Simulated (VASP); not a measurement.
# GeSe (Pnma) in VASP: a series of runs

The runs below take GeSe through single point, with PBE.

Everything below comes from runs of VASP 6.6.1. Logs are shortened: lines on timing, memory, paths and dates and some standing lists are left out, and cuts for length are marked.

**1. The cell of the first run**

It takes space group Pnma (No. 62, orthorhombic). The conventional cell has a = 11.219 Å, b = 3.884 Å, c = 4.523 Å, α = 90.00°, β = 90.00°, γ = 90.00°. Within 3.7 Å of Ge (site symmetry m) lie 6 Se at 2.59 to 3.53 Å and 2 Ge at 3.62 Å. Se (site symmetry m) has 6 Ge at 2.59 to 3.53 Å within 3.6 Å.

**2. Single point, PBE**

Input file INCAR:

```
SYSTEM = GeSe
PREC = Accurate ; ENCUT = 500
EDIFF = 1E-6 ; ISMEAR = -1
SIGMA = 0.01 ; LREAL = .False.
LASPH = .True. ; NELM = 120
ALGO = Normal ; ISIF = 2
LWAVE = .False. ; LCHARG = .False.
GGA = PE ; NBANDS = 50
GGA_COMPAT = .False.
```

Input file KPOINTS:

```
Automatic mesh
0
Gamma
  2 6 4
  0 0 0
```

Input file POSCAR:

```
GeSe
1.0
   11.2194459268      0.0000000000      0.0000000000
    0.0000000000      3.8843070184      0.0000000000
    0.0000000000      0.0000000000      4.5229355308
Ge Se
4 4
Direct
    0.1272953500      0.2500000001      0.1200045900
    0.8727046503      0.7500000003      0.8799954098
    0.3727046501      0.7500000003      0.6200045899
    0.6272953502      0.2500000001      0.3799954099
    0.8526871302      0.2500000001      0.4988831899
    0.1473128700      0.7500000003      0.5011168099
    0.6473128702      0.7500000003     -0.0011168100
    0.3526871301      0.2500000001      1.0011168098
```

Potentials or basis: VASP PAW PBE potentials, release 64 (Ge_d, Se).

Run with:

```
$ cat potpaw_PBE.64/Ge_d/POTCAR potpaw_PBE.64/Se/POTCAR > POTCAR
$ mpirun -np 1 vasp_std > vasp.out
```

OUTCAR:

```text
SYSTEM = GeSe
   PREC = Accurate
   ENCUT = 500
   EDIFF = 1E-6
   ISMEAR = -1
   LREAL = .False.
   LASPH = .True.
   NELM = 120
   ISIF = 2
   GGA = PE

 ion  position               nearest neighbor table
   1  0.127  0.250  0.120-   8 2.59   6 2.61   6 2.61
   2  0.873  0.750  0.880-   7 2.59   5 2.61   5 2.61
   3  0.373  0.750  0.620-   6 2.59   8 2.61   8 2.61
   4  0.627  0.250  0.380-   5 2.59   7 2.61   7 2.61
   5  0.853  0.250  0.499-   4 2.59   2 2.61   2 2.61
   6  0.147  0.750  0.501-   3 2.59   1 2.61   1 2.61
   7  0.647  0.750  0.999-   2 2.59   4 2.61   4 2.61
   8  0.353  0.250  0.001-   1 2.59   3 2.61   3 2.61

  LATTYP: Found a simple orthorhombic cell.
 ALAT       =     3.8843070184
 B/A-ratio  =     1.1644124703
 C/A-ratio  =     2.8884034845

  Lattice vectors:

 A1 = (   0.0000000000,   3.8843070184,   0.0000000000)
 A2 = (   0.0000000000,   0.0000000000,   4.5229355308)
 A3 = (  11.2194459268,   0.0000000000,   0.0000000000)

Analysis of symmetry for initial positions (statically):
=====================================================================
 Subroutine PRICEL returns:
 Original cell was already a primitive cell.

 Routine SETGRP: Setting up the symmetry group for a
 simple orthorhombic supercell.

 Subroutine GETGRP returns: Found  8 space group operations
 (whereof  2 operations were pure point group operations)
 out of a pool of  8 trial point group operations.

The static configuration has the point symmetry S_2 .
 The point group associated with its full space group is D_2h.

Analysis of symmetry for dynamics (positions and initial velocities):
=====================================================================
 Subroutine PRICEL returns:
 Original cell was already a primitive cell.

 Routine SETGRP: Setting up the symmetry group for a
 simple orthorhombic supercell.

 Subroutine GETGRP returns: Found  8 space group operations
 (whereof  2 operations were pure point group operations)
 out of a pool of  8 trial point group operations.

The dynamic configuration has the point symmetry S_2 .
 The point group associated with its full space group is D_2h.

 Subroutine INISYM returns: Found  8 space group operations
 (whereof  2 operations are pure point group operations),
 and found     1 'primitive' translations

----------------------------------------------------------------------------------------

                                     Primitive cell

  volume of cell :     197.1085

  direct lattice vectors                    reciprocal lattice vectors
    11.219445927  0.000000000  0.000000000     0.089130961  0.000000000  0.000000000
     0.000000000  3.884307018  0.000000000     0.000000000  0.257446179  0.000000000
     0.000000000  0.000000000  4.522935531     0.000000000  0.000000000  0.221095347

  length of vectors
    11.219445927  3.884307018  4.522935531     0.089130961  0.257446179  0.221095347

  position of ions in fractional coordinates (direct lattice)
     0.127295350  0.250000000  0.120004590
     0.872704650  0.750000000  0.879995410
     0.372704650  0.750000000  0.620004590
     0.627295350  0.250000000  0.379995410
     0.852687130  0.250000000  0.498883190
     0.147312870  0.750000000  0.501116810
     0.647312870  0.750000000  0.998883190
     0.352687130  0.250000000  0.001116810

  ion indices of the primitive-cell ions
   primitive index   ion index
                 1           1
                 2           2
                 3           3
                 4           4
                 5           5
                 6           6
                 7           7
                 8           8

----------------------------------------------------------------------------------------

 KPOINTS: Automatic mesh

Automatic generation of k-mesh.
 Grid dimensions read from file:
 generate k-points for:    2    6    4

 Generating k-lattice:

  Cartesian coordinates                     Fractional coordinates (reciprocal lattice)
     0.044565481  0.000000000  0.000000000     0.500000000  0.000000000  0.000000000
     0.000000000  0.042907697  0.000000000     0.000000000  0.166666667  0.000000000
     0.000000000  0.000000000  0.055273837     0.000000000  0.000000000  0.250000000

  Length of vectors
     0.044565481  0.042907697  0.055273837

  Shift w.r.t. Gamma in fractional coordinates (k-lattice)
     0.000000000  0.000000000  0.000000000

 Subroutine IBZKPT returns following result:
 ===========================================

 Found     24 irreducible k-points:

 Following reciprocal coordinates:
            Coordinates               Weight
  0.000000  0.000000  0.000000      1.000000
  0.500000  0.000000  0.000000      1.000000
  0.000000  0.166667  0.000000      2.000000
  0.500000  0.166667  0.000000      2.000000
  0.000000  0.333333  0.000000      2.000000
  0.500000  0.333333  0.000000      2.000000
[... 16 lines left out ...]
  0.000000  0.500000  0.500000      1.000000
  0.500000  0.500000  0.500000      1.000000
   k-points           NKPTS =     24   k-points in BZ     NKDIM =     24   number of bands    NBANDS=     50
   number of dos      NEDOS =    301   number of ions     NIONS =      8
   total plane-waves  NPLWV =  84672
   dimension x,y,z NGX =    84 NGY =   28 NGZ =   36
   dimension x,y,z NGXF=   168 NGYF=   56 NGZF=   72
   ions per type =               4   4
   NGX,Y,Z   is equivalent  to a cutoff of  12.45, 11.98, 13.23 a.u.
   NGXF,Y,Z  is equivalent  to a cutoff of  24.89, 23.97, 26.46 a.u.
 SYSTEM =  GeSe
   PREC   = accura    normal or accurate (medium, high low for compatibility)
   ISTART =      0    job   : 0-new  1-cont  2-samecut
   ICHARG =      2    charge: 1-file 2-atom 10-const
   ISPIN  =      1    spin polarized calculation?
   LNONCOLLINEAR =      F non collinear calculations
   LSORBIT =      F    spin-orbit coupling
   LASPH  =      T    aspherical Exc in radial PAW
   ENCUT  =  500.0 eV  36.75 Ry    6.06 a.u.  20.46  7.08  8.25*2*pi/ulx,y,z
   NELM   =    120;   NELMIN=  2; NELMDL= -5     # of ELM steps
   EDIFF  = 0.1E-05   stopping-criterion for ELM
   LREAL  =      F    real-space projection
   EDIFFG = 0.1E-04   stopping-criterion for IOM
   NSW    =      0    number of steps for IOM
   IBRION =     -1    ionic relax: 0-MD 1-quasi-New 2-CG
   NFREE  =      0    steps in history (QN), initial steepest desc. (CG)
   ISIF   =      2    stress and relaxation
   ISYM   =      2    0-nonsym 1-usesym 2-fastsym
   POTIM  = 0.5000    time-step for ionic-motion
   TEBEG  =    0.0;   TEEND  =   0.0 temperature during run
   PSTRESS=    0.0 pullay stress
   NELECT =      80.0000    total number of electrons
   NUPDOWN=      -1.0000    fix difference up-down
   EMIN   =  10.00;   EMAX   =-10.00  energy-range for DOS
   EFERMI =   0.00;   METHOD = LEGACY
   ISMEAR =    -1;   SIGMA  =   0.01  broadening in eV -4-tet -1-fermi 0-gaus
   EFERMI_NEDOS =   21; number of points for ismear=-14 and -15
   IALGO  =     38    algorithm
   IMIX   =      4    mixing-type and parameters
     AMIX     =   0.40;   BMIX     =  1.00
     AMIX_MAG =   1.60;   BMIX_MAG =  1.00
  volume/ion in A,a.u.               =      24.64       166.27
  Fermi-wavevector in a.u.,A,eV,Ry     =   1.212094  2.290526 19.989303  1.469172
  Thomas-Fermi vector in A             =   2.347589
   LORBIT       =      0    0 simple, 1 ext, 2 COOP (PROOUT), +10 PAW based schemes
   GGA     = PE    functional components
   LHFCALC =     F    Hartree Fock is set to
   AEXX    =    0.0000 exact exchange contribution
   IVDW    =     0    specifies the selected vdW correction
   LEPSILON=     F    determine dielectric tensor
   LRPA    =     F    only Hartree local field effects (RPA)
 non-spin polarized calculation
  energy-cutoff  :      500.00
  volume of cell :      197.11
 maximum number of plane-waves:      5048
 NGX is ok and might be reduce to    84

 number of electron      80.0000075 magnetization

 Free energy of the ion-electron system (eV)
  ---------------------------------------------------
  ext. energy  EPLUGINS =         0.00000000
  ---------------------------------------------------
  free energy    TOTEN  =       -33.87132358 eV

  energy without entropy =      -33.87132358  energy(sigma->0) =      -33.87132358

 E-fermi :   3.8387     XC(G=0):  -9.5778

 val. band max:        3.5449107058   @ k =   0.0000   0.0000   0.0000
 cond. band min:       4.5126149078   @ k =   0.0000   0.0000   0.0000
 fundamental gap:      0.9677042020
 Fermi energy:         3.8387361944

 k-point     1 :       0.0000    0.0000    0.0000
  band No.  band energies     occupation
      1     -20.8411      2.00000
      2     -20.8399      2.00000
      3     -20.8383      2.00000
      4     -20.8377      2.00000
      5     -20.8370      2.00000
      6     -20.8369      2.00000
[... 42 lines left out ...]
     49       8.6724      0.00000
     50       8.8820      0.00000

 k-point     2 :       0.5000    0.0000    0.0000
  band No.  band energies     occupation
      1     -20.8406      2.00000
      2     -20.8406      2.00000
      3     -20.8381      2.00000
      4     -20.8381      2.00000
      5     -20.8366      2.00000
      6     -20.8366      2.00000
[... 42 lines left out ...]
     49       8.7194      0.00000
     50       8.7206      0.00000

 k-point     3 :       0.0000    0.1667    0.0000
  band No.  band energies     occupation
      1     -20.8401      2.00000
      2     -20.8398      2.00000
      3     -20.8393      2.00000
      4     -20.8388      2.00000
      5     -20.8366      2.00000
      6     -20.8365      2.00000
[... 42 lines left out ...]
     49       7.6762      0.00000
     50       8.5288      0.00000

 k-point     4 :       0.5000    0.1667    0.0000
  band No.  band energies     occupation
      1     -20.8399      2.00000
      2     -20.8399      2.00000
      3     -20.8390      2.00000
      4     -20.8390      2.00000
      5     -20.8366      2.00000
      6     -20.8366      2.00000
[... 999 lines left out ...]
 k-point    23 :       0.0000    0.5000    0.5000
  band No.  band energies     occupation
      1     -20.8432      2.00000
      2     -20.8432      2.00000
      3     -20.8428      2.00000
      4     -20.8428      2.00000
      5     -20.8321      2.00000
      6     -20.8321      2.00000
[... 42 lines left out ...]
     49       8.9597      0.00000
     50       8.9597      0.00000

 k-point    24 :       0.5000    0.5000    0.5000
  band No.  band energies     occupation
      1     -20.8430      2.00000
      2     -20.8430      2.00000
      3     -20.8430      2.00000
      4     -20.8430      2.00000
      5     -20.8319      2.00000
      6     -20.8319      2.00000
[... 42 lines left out ...]
     49      10.1164      0.00000
     50      10.1165      0.00000

------------------------ aborting loop because EDIFF is reached ----------------------------------------

  FORCE on cell =-STRESS in cart. coord.  units (eV):
  Direction    XX          YY          ZZ          XY          YZ          ZX
  --------------------------------------------------------------------------------------
  -------------------------------------------------------------------------------------
  Total        0.1250791      0.0247717     -0.1819133      0.0000000      0.0000000      0.0000000
  in kB        1.0166937      0.2013544     -1.4786648      0.0000000      0.0000000      0.0000000
  external PRESSURE =      -0.0868722 kB  Pullay stress =       0.0000000 kB

 VOLUME and BASIS-vectors are now :
 -----------------------------------------------------------------------------
  energy-cutoff  :      500.00
  volume of cell :      197.11
      direct lattice vectors                 reciprocal lattice vectors
    11.219445927  0.000000000  0.000000000     0.089130961  0.000000000  0.000000000
     0.000000000  3.884307018  0.000000000     0.000000000  0.257446179  0.000000000
     0.000000000  0.000000000  4.522935531     0.000000000  0.000000000  0.221095347

 POSITION                                       TOTAL-FORCE (eV/Angst)
 -----------------------------------------------------------------------------------
      1.42818      0.97108      0.54277         0.010364     -0.000000     -0.005323
      9.79126      2.91323      3.98016        -0.010364     -0.000000      0.005323
      4.18154      2.91323      2.80424        -0.010364      0.000000     -0.005323
      7.03791      0.97108      1.71869         0.010364     -0.000000      0.005323
      9.56668      0.97108      2.25642        -0.002095     -0.000000     -0.004848
      1.65277      2.91323      2.26652         0.002095     -0.000000      0.004848
      7.26249      2.91323      4.51788         0.002095     -0.000000     -0.004848
      3.95695      0.97108      0.00505        -0.002095     -0.000000      0.004848
 -----------------------------------------------------------------------------------
    total drift:                                0.000004      0.000001     -0.000004

  FREE ENERGIE OF THE ION-ELECTRON SYSTEM (eV)
  ---------------------------------------------------
  free  energy   TOTEN  =       -33.8713235825 eV

  energy  without entropy=      -33.8713235825  energy(sigma->0) =      -33.87132358
```

Run time: 4.8 min. Hardware: 1 thread of Oxide Virtual Turin-like, shared host; peak memory 0.34 GiB.

What came out:

```yaml
Free_energy: -33.8713 eV
Pressure: 0.0 GPa
Largest_force: 0.012 eV/Å
Band_gap_on_the_k_mesh: 0.97 eV
```

Forces in eV/Å, atoms in the order of the input:
```
Ge   0.010  0.000 -0.005
Ge  -0.010  0.000  0.005
Ge  -0.010  0.000 -0.005
Ge   0.010  0.000  0.005
Se  -0.002  0.000 -0.005
Se   0.002  0.000  0.005
Se   0.002  0.000 -0.005
Se  -0.002  0.000  0.005
```

A k mesh can miss the band edges.

**3. Single point, PBE**

Input file INCAR:

```
PREC = Accurate
ENCUT = 500
EDIFF = 1E-6
ISMEAR = 0
SIGMA = 0.01
LREAL = F
LASPH = T
NELM = 120
ALGO = Normal
ISIF = 2
LWAVE = F
LCHARG = F
GGA = PE
NBANDS = 138
ISYM = 0
GGA_COMPAT = F
```

Input file KPOINTS:

```
Automatic mesh
0
Gamma
  1 1 3
  0.25 0.25 0.25
```

Input file POSCAR:

```
GeSe
1.0
   11.2194459300      0.0000000000      0.0000000000
    0.0000000000     11.6529210600      0.0000000000
    0.0000000000      0.0000000000      4.5229355300
Ge Se
12 12
Direct
    0.1272953500      0.0833333333      0.1200045900
    0.8727046500      0.2500000000      0.8799954100
    0.3727046500      0.2500000000      0.6200045900
    0.6272953500      0.0833333333      0.3799954100
    0.1272953500      0.4166666667      0.1200045900
    0.8727046500      0.5833333333      0.8799954100
    0.3727046500      0.5833333333      0.6200045900
    0.6272953500      0.4166666667      0.3799954100
    0.1272953500      0.7500000000      0.1200045900
    0.8727046500      0.9166666667      0.8799954100
    0.3727046500      0.9166666667      0.6200045900
    0.6272953500      0.7500000000      0.3799954100
    0.8526871300      0.0833333333      0.4988831900
    0.1473128700      0.2500000000      0.5011168100
    0.6473128700      0.2500000000      0.9988831900
    0.3526871300      0.0833333333      0.0011168100
    0.8526871300      0.4166666667      0.4988831900
    0.1473128700      0.5833333333      0.5011168100
    0.6473128700      0.5833333333      0.9988831900
    0.3526871300      0.4166666667      0.0011168100
    0.8526871300      0.7500000000      0.4988831900
    0.1473128700      0.9166666667      0.5011168100
    0.6473128700      0.9166666667      0.9988831900
    0.3526871300      0.7500000000      0.0011168100
```

Potentials or basis: VASP PAW PBE potentials, release 64 (Ge_d, Se).

Run with:

```
$ cat potpaw_PBE.64/Ge_d/POTCAR potpaw_PBE.64/Se/POTCAR > POTCAR
$ mpirun -np 1 vasp_std > vasp.out
```

Wall time 45 min (1 thread of Oxide Virtual Turin-like, shared host); peak memory 0.91 GiB.

Results (log left out):

```
Free energy            : -101.6772 eV
Pressure               : 0.0 GPa
Largest force          : 0.036 eV/Å
Band gap on the k mesh : 1.42 eV
```

Forces on the atoms (eV/Å):
```
Ge  -0.030  0.000 -0.021
Ge   0.030  0.000  0.021
Ge   0.030  0.000 -0.021
Ge  -0.030  0.000  0.021
Ge  -0.030  0.000 -0.021
Ge   0.030  0.000  0.021
Ge   0.030  0.000 -0.021
Ge  -0.030  0.000  0.021
Ge  -0.030  0.000 -0.021
Ge   0.030  0.000  0.021
Ge   0.030  0.000 -0.021
Ge  -0.030  0.000  0.021
Se   0.012  0.000 -0.025
Se  -0.012  0.000  0.025
Se  -0.012  0.000 -0.025
Se   0.012  0.000  0.025
Se   0.012  0.000 -0.025
Se  -0.012  0.000  0.025
Se  -0.012  0.000 -0.025
Se   0.012  0.000  0.025
Se   0.012  0.000 -0.025
Se  -0.012  0.000  0.025
Se  -0.012  0.000 -0.025
Se   0.012  0.000  0.025
```

Stress tensor (GPa, compression positive):
```
-0.15  0.00  0.00
 0.00 -0.05  0.00
 0.00  0.00  0.11
```

Levels at points of the mesh, in eV from the valence-band top:
```
           k point  band 118  band 119  band 120  band 121  band 122  band 123
(0.25, 0.25, 0.08)     -0.46     -0.34      0.00      1.42      1.56      1.67
```

Caveat: a shifted mesh leaves out Γ, where band edges can lie.

**4. Single point, PBE**

Input file INCAR:

```
PREC = Accurate ; ENCUT = 500
EDIFF = 1E-6 ; ISMEAR = -1
SIGMA = 0.01 ; LREAL = False
LASPH = True ; NELM = 120
ALGO = Normal ; ISIF = 2
LWAVE = False ; LCHARG = False
GGA = PE ; NBANDS = 50
GGA_COMPAT = False
```

Input file KPOINTS:

```
Automatic mesh
0
Gamma
  3 7 6
```

Input file POSCAR:

```
GeSe
1.0
   11.2194459268      0.0000000000      0.0000000000
    0.0000000000      3.8843070184      0.0000000000
    0.0000000000      0.0000000000      4.5229355308
Ge Se
4 4
Direct
    0.1272953465      0.2500000000      0.1200045881
    0.8727046535      0.7500000000      0.8799954119
    0.3727046535      0.7500000000      0.6200045881
    0.6272953465      0.2500000000      0.3799954119
    0.8526871324      0.2500000000      0.4988831947
    0.1473128676      0.7500000000      0.5011168053
    0.6473128676      0.7500000000     -0.0011168053
    0.3526871324      0.2500000000      1.0011168053
```

Run with:

```
$ cat potpaw_PBE.64/Ge_d/POTCAR potpaw_PBE.64/Se/POTCAR > POTCAR
$ mpirun -np 1 vasp_std > vasp.out
```

It took 7.6 min on 1 thread of Oxide Virtual Turin-like, shared host; peak memory 0.36 GiB.

Results (log left out):

* Free energy: -33.8778 eV
* Pressure: 0.0 GPa
* Largest force: 0.014 eV/Å
* Band gap on the k mesh: 0.86 eV (least direct gap 0.97 eV)

Forces in eV/Å, atoms in the order of the input:
```
Ge  -0.010  0.000 -0.009
Ge   0.010  0.000  0.009
Ge   0.010  0.000 -0.009
Ge  -0.010  0.000  0.009
Se   0.008  0.000 -0.010
Se  -0.008  0.000  0.010
Se  -0.008  0.000 -0.010
Se   0.008  0.000  0.010
```

Levels at points of the mesh, in eV from the valence-band top:
```tsv
k point	band 38	band 39	band 40	band 41	band 42	band 43
(0.00, 0.00, 0.00)	-1.01	-0.72	-0.11	0.86	2.64	2.66
(0.00, 0.00, 0.50)	-0.88	-0.37	-0.37	1.33	1.33	1.98
```

A k mesh can miss the band edges.

**5. The runs side by side**

| cell | k mesh | smearing | gap on the mesh (eV) | pressure (GPa) | largest force (eV/Å) |
| --- | --- | --- | --- | --- | --- |
| a = 11.219, b = 3.884, c = 4.523 Å, 8 atoms, atomic positions A | 2 × 6 × 4 | fermi-dirac 0.01 eV | 0.97 | 0.0 | 0.01 |
| a = 11.219, b = 11.653, c = 4.523 Å, 24 atoms, atomic positions B | 1 × 1 × 3, shifted | gaussian 0.01 eV | 1.42 | 0.0 | 0.04 |
| a = 11.219, b = 3.884, c = 4.523 Å, 8 atoms, atomic positions A | 3 × 7 × 6 | fermi-dirac 0.01 eV | 0.86 | 0.0 | 0.01 |

Alike in all rows: task single point; level PBE; potentials or basis VASP PAW PBE potentials, release 64 (Ge_d, Se); no spin polarisation; cutoff (eV) 500.

Caveats: a shifted mesh leaves out Γ, where band edges can lie (at least some runs).

Total energies depend on the potentials used, so only differences within one code and one set of settings carry meaning.
